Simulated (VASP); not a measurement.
Write the native input for VASP 6.6.1 that does the following.

- Task: single point
- Functional: r2SCAN
- Potentials or basis: VASP PAW PBE potentials, release 64 (Pt)
- Cutoff: 520 eV
- k mesh: 10 × 10 × 10
- Occupations: fermi-dirac, width 0.05 eV
- Spin: no spin polarisation
- Dipole correction: no
- Further INCAR settings: ALGO = Normal; EDIFF = 1e-06; NBANDS = 11

Crystal: Pt.

```
CELL_PARAMETERS angstrom
0.00000 1.97049 1.97049
1.97049 0.00000 1.97049
1.97049 1.97049 0.00000
ATOMIC_POSITIONS crystal
Pt 0.00000 0.00000 0.00000
```

One way to write it, as run:

POSCAR

```
Pt
1.0
    0.0000000000      1.9704864030      1.9704864030
    1.9704864030      0.0000000000      1.9704864030
    1.9704864030      1.9704864030      0.0000000000
Pt
1
Direct
    0.0000000000      0.0000000000      0.0000000000
```

INCAR.step1

```
SYSTEM = Pt
ALGO = Normal ; EDIFF = 1E-4
ENCUT = 520 ; GGA = PE
ISMEAR = -1 ; LASPH = .True.
LCHARG = .False. ; LREAL = .False.
LWAVE = .True. ; NBANDS = 11
NELM = 60 ; PREC = Accurate
SIGMA = 0.05
```

INCAR.step2

```
SYSTEM = Pt
ALGO = Normal ; EDIFF = 1E-6
ENCUT = 520 ; ISIF = 2
ISMEAR = -1 ; ISTART = 1
LASPH = .True. ; LCHARG = .True.
LELF = .True. ; LMIXTAU = .True.
LREAL = .False. ; LVHAR = .True.
LWAVE = .False. ; METAGGA = R2SCAN
NBANDS = 11 ; NELM = 60
PREC = Accurate ; SIGMA = 0.05
```

KPOINTS

```
k-points
0
Gamma
  10 10 10
  0 0 0
```

Potentials or basis: VASP PAW PBE potentials, release 64 (Pt).

Run with:

```bash
$ cat potpaw_PBE.64/Pt/POTCAR > POTCAR
$ cp INCAR.step1 INCAR
$ mpirun -np 1 vasp_std > vasp.out
$ cp INCAR.step2 INCAR
$ mpirun -np 1 vasp_std > vasp.out
```

Results of the run:

| Property | Result |
| --- | --- |
| Pressure | 0.7 GPa |
| Band gap on the k mesh | zero (bands 5 and 6 overlap by 2.30 eV) |

Caveat: the PAW data sets were made with another functional, which shifts forces and pressure a little; spin-orbit coupling is left out, which moves the levels of the heavy elements.

Run time: 30 s on 1 thread of Intel(R) Xeon(R) Platinum 8259CL CPU @ 2.50GHz (Skylake/Cascade Lake), with other jobs on the host, peak memory 0.14 GiB.
